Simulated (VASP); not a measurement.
Pa:

```
CELL_PARAMETERS angstrom
-1.96250 1.96250 1.61900
1.96250 -1.96250 1.61900
1.96250 1.96250 -1.61900
ATOMIC_POSITIONS crystal
Pa 0.00000 0.00000 0.00000
```

Base run:

```yaml
Program: VASP 6.6.1
Functional: rpbe exchange, lyp correlation
Potentials_or_basis: VASP PAW PBE potentials, release 64 (Pa)
Cutoff: 500 eV
k_mesh: 11 × 11 × 11
Occupations: methfessel-paxton, width 0.025 eV
Spin: no spin polarisation
```

Its results: band gap on the k mesh zero (an odd number of electrons rules out a gap without spin polarisation); pressure 9.7 GPa.

Q: The run is repeated on the same cell with these changes: functional from rpbe exchange, lyp correlation to PBEsol; occupations from methfessel-paxton, width 0.025 eV to fermi-dirac, width 0.05 eV. What comes out?

A: Band gap on the k mesh zero (an odd number of electrons rules out a gap without spin polarisation); pressure -5.7 GPa.

Caveats: the PAW data sets were made with another functional, which shifts forces and pressure a little; spin-orbit coupling is left out, which moves the levels of the heavy elements; the cell stands under pressure (at least some runs); the cell stands under tension (at least some runs).

Time and hardware: of two timed runs behind this, the shorter needed 11 s of wall time and the longer 31 s, on one MPI rank of AMD EPYC 7R13 (Zen 3) or Intel Xeon 6975P-C (Granite Rapids). Of these: PBEsol single point, 31 s. Launch command: `mpirun -np 1 vasp_std > vasp.out`. The hosts were shared with other jobs.
